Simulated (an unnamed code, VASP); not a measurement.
# Two plane-wave programs on CdS

```xyz
4
Lattice="4.1494 0.0000 0.0000 -2.0747 3.5935 0.0000 0.0000 0.0000 6.8688" Properties=species:S:1:pos:R:3 pbc="T T T"
Cd    0.0000    2.3957    0.0146
Cd    2.0747    1.1978    3.4490
S     0.0000    2.3957    2.5750
S     2.0747    1.1978    6.0093
```

Change from the starting cell: strained cell.

Alike in both runs: functional r2SCAN; k mesh 6 × 6 × 4; occupations gaussian, width 0.02 eV; no spin polarisation.

The unnamed code relaxed the structure, and its values are those at the end. VASP's run is a single point on that final structure, the one shown.

```csv
,VASP,unnamed code
version,VASP 6.6.1,unnamed code
potentials or method,"VASP PAW PBE potentials, release 64 (Cd, S)","scalar-relativistic, plane waves, PAW"
plane-wave cutoff (eV),550,500
valence electrons in the cell,36,52
```

The unnamed code gave:

```
gap on the k mesh at the Fermi level (eV) : 1.57
least direct gap on the mesh (eV)         : 1.57
pressure (GPa)                            : -0.5
```

Problem. Which values does VASP return?

Solution. gap on the k mesh at the Fermi level (eV): 1.57; least direct gap on the mesh (eV): 1.57; pressure (GPa): -0.2.

VASP's potentials were made for PBE, not for r2SCAN. VASP's potentials hold 36 valence electrons a cell and the unnamed code's 52, so a difference there can come from the potentials and not from the codes. The unnamed code's warnings: stress scf threshold loose.

Time and hardware:

|  | unnamed code | VASP |
| --- | --- | --- |
| wall time | 25 s | not given |
| run on | 4 threads | 1 core |
| processor | Intel Xeon Platinum 8259CL (Skylake/Cascade Lake) | Intel Xeon 8259CL |
| launch command | `dft run input.yaml --threads 4 --pin off --max-ram 10240MiB --backend cpu --events-out ev --progress --plain --runs-dir out` | `mpirun -np 1 vasp_std > vasp.out` |

Each run was timed once on a shared host, so it is rough. The unnamed code's time covers its whole relaxation, of 5 steps. The unnamed code was a development build.
